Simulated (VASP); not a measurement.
Here is a VASP 6.6.1 calculation.

Contents of POSCAR:

```
TaN
1.0
    2.7323076900      0.0000000000      0.0000000000
    0.0000000000      2.7323076900      0.0000000000
    0.0000000000      0.0000000000      2.7323076900
Ta N
1 1
Direct
    0.0000000000      0.0000000000      0.0000000000
    0.5000000000      0.5000000000      0.5000000000
```

The input INCAR.step1:

```
SYSTEM = TaN
PREC     = Accurate       ! precision mode
ENCUT    = 770            ! plane-wave cutoff, eV
ISMEAR   = 0              ! smearing method
SIGMA    = 0.05           ! smearing width, eV
LREAL    = .FALSE.        ! projectors in reciprocal space
LASPH    = .TRUE.         ! aspherical terms in the spheres
NELM     = 200            ! most SCF steps
ISPIN    = 2              ! spin polarisation
MAGMOM   = 2 0            ! initial moments
LMAXMIX  = 4              ! l up to which the mixer works
LDAU     = .TRUE.         ! DFT+U
LDAUTYPE = 2            
LDAUL    = 2 -1           ! shell
LDAUU    = 1 0            ! U, eV
LDAUJ    = 0 0          
NBANDS   = 20             ! bands
GGA      = PE             ! functional
ALGO     = Normal         ! electronic algorithm
EDIFF    = 1E-5           ! SCF threshold, eV
LWAVE    = .TRUE.         ! write WAVECAR
LCHARG   = .FALSE.        ! write CHGCAR
GGA_COMPAT= .FALSE.
```

Contents of INCAR.step2:

```
SYSTEM = TaN
PREC     = Accurate       ! precision mode
ENCUT    = 770            ! plane-wave cutoff, eV
EDIFF    = 1E-6           ! SCF threshold, eV
ISMEAR   = 0              ! smearing method
SIGMA    = 0.05           ! smearing width, eV
LREAL    = .FALSE.        ! projectors in reciprocal space
LASPH    = .TRUE.         ! aspherical terms in the spheres
NELM     = 200            ! most SCF steps
ALGO     = Normal         ! electronic algorithm
ISIF     = 2              ! what is computed and relaxed
LWAVE    = .FALSE.        ! write WAVECAR
LCHARG   = .TRUE.         ! write CHGCAR
ISPIN    = 2              ! spin polarisation
MAGMOM   = 2 0            ! initial moments
LORBIT   = 11             ! projections on sites
LMAXMIX  = 4              ! l up to which the mixer works
LDAU     = .TRUE.         ! DFT+U
LDAUTYPE = 2            
LDAUL    = 2 -1           ! shell
LDAUU    = 1 0            ! U, eV
LDAUJ    = 0 0          
LDAUPRINT= 1            
METAGGA  = R2SCAN         ! meta-GGA
LMIXTAU  = .TRUE.       
LELF     = .TRUE.         ! ELF
LVHAR    = .TRUE.       
NBANDS   = 20             ! bands
ISTART   = 1            
GGA_COMPAT= .FALSE.
```

The input KPOINTS:

```
regular mesh
0
G
  7 7 7
  0 0 0
```

Potentials or basis: VASP PAW PBE potentials, release 64 (Ta_sv_GW, N).

The run is started by

```console
$ cat potpaw_PBE.64/Ta_sv_GW/POTCAR potpaw_PBE.64/N/POTCAR > POTCAR
$ cp INCAR.step1 INCAR
$ mpirun -np 1 vasp_std > vasp.out
$ cp INCAR.step2 INCAR
$ mpirun -np 1 vasp_std > vasp.out
```

(1) Predict the site moments.

(2) Estimate the net moment.

## Answers

(1) Ta -0.16; N -0.00 μB.

(2) -0.19 μB per cell.

Caveat: a moment this small can come from the mesh or the smearing.

The r2SCAN+U single point behind this (2 atoms in its input) took 2.8 min of wall time on one MPI rank of Intel Xeon Platinum 8259CL (Skylake/Cascade Lake). The host was shared with other jobs, which can slow a run.
